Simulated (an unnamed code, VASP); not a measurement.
Two plane-wave programs on MoS2

```
CELL_PARAMETERS angstrom
1.58000 0.91221 6.15000
-1.58000 0.91221 6.15000
0.00000 -1.82443 6.15000
ATOMIC_POSITIONS crystal
Mo 0.00000 0.00000 0.00000
S 0.25000 0.25000 0.25000
S 0.41700 0.41700 0.41700
```

Alike in both runs: task single point; functional PBE; k mesh 11 × 11 × 11; no spin polarisation.

|  | VASP | unnamed code |
| --- | --- | --- |
| version | VASP 6.6.1 | unnamed code |
| potentials or method | VASP PAW PBE potentials, release 64 (Mo_sv, S), cutoff 520 eV | plane waves, PAW |
| occupations | methfessel-paxton of order 1, width 0.1 eV | cold, width 0.1 eV |
| valence electrons in the cell | 26 | 26 |

```tsv
	VASP	unnamed code	unnamed code less VASP
pressure (GPa)	5.2	5.3	+0.13
traceless stress, the component that is largest in VASP (GPa)	1.56	1.60	+0.045
```
